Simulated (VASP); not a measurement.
Cr, 1 atom in the cell. The structure is cubic, space group Im-3m (No. 229). The conventional cell has a = 2.973 Å, b = 2.973 Å, c = 2.973 Å, α = 90.00°, β = 90.00°, γ = 90.00°. Within 3.4 Å of Cr (site symmetry m-3m) lie 14 Cr at 2.57 to 2.97 Å. 

- Program: VASP 6.6.1
- Task: single point
- Functional: revPBE
- Potentials or basis: VASP PAW PBE potentials, release 64 (Cr_pv)
- Cutoff: 500 eV
- k mesh: 25 × 25 × 25
- Occupations: fermi-dirac, width 0.1 eV
- Spin: no spin polarisation
- Dipole correction: no
- Further INCAR settings: ALGO = Normal; EDIFF = 1e-06; NBANDS = 12

Potentials or basis: VASP PAW PBE potentials, release 64 (Cr_pv).

The run is started by

```console
$ cat potpaw_PBE.64/Cr_pv/POTCAR > POTCAR
$ mpirun -np 1 vasp_std > vasp.out
```

Hardware: 1 thread of Intel Xeon 8481C (shared host).

Task: How long does it take, and how much memory?

Result: Run time: 35 s on 1 thread of Intel Xeon 8481C (shared host), peak memory 0.18 GiB. Counts: scf iterations 12, k points 455.
